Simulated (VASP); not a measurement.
Runs of VASP 6.6.1 on Ge2Sb2Te5. The structure is that of space group P-3m1 (No. 164), or close to it. The cells are those of the table. 

| cell | gap on the mesh (eV) | pressure (GPa) | largest force (eV/Å) |
| --- | --- | --- | --- |
| a = 4.264, b = 4.264, c = 19.066 Å, angles 90.0, 90.0, 60.0°, 9 atoms | 0.07 | -0.1 | 0.02 |
| a = 4.264, b = 4.264, c = 18.816 Å, angles 90.0, 90.0, 60.0°, 9 atoms | (b) | -0.1 | 0.02 |
| a = 4.264, b = 4.264, c = 19.566 Å, angles 90.0, 90.0, 60.0°, 9 atoms | (a) | -0.2 | 0.02 |
| a = 4.264, b = 4.264, c = 18.566 Å, angles 90.0, 90.0, 60.0°, 9 atoms | (c) | -0.1 | 0.02 |
| a = 4.264, b = 4.264, c = 20.066 Å, angles 90.0, 90.0, 60.0°, 9 atoms | 0.15 | -0.1 | 0.02 |
| a = 4.264, b = 4.264, c = 17.766 Å, angles 90.0, 90.0, 60.0°, 9 atoms | 0.09 | 0.2 | 0.04 |

Alike in all rows: task single point; level PBE; potentials or basis VASP PAW PBE potentials, release 64 (Ge_d, Sb, Te); no spin polarisation; k mesh 11 × 11 × 3; cutoff (eV) 520; smearing gaussian 0.15 eV.

Fill in the values left out.

(a) 0.12; (b) 0.04; (c) 0.01.

Caveats: spin-orbit coupling is left out, which moves the levels of the heavy elements; this functional lacks dispersion, which binds layers or chains, so the pressure and a relaxed spacing across them are unreliable; the smearing spreads over this small gap (at least some runs).

A k mesh can miss the band edges, and the runs leave out spin-orbit coupling on Ge, Sb, Te.

Run times: 6 timed runs behind this (PBE single point; inputs of 9 atoms) needed 5.3 to 14 min of wall time each (median 7 min), on one MPI rank of various AMD EPYC and Intel Xeon processors. Launch command: `mpirun -np 1 vasp_std > vasp.out`. The hosts were shared with other jobs, which can slow a run.
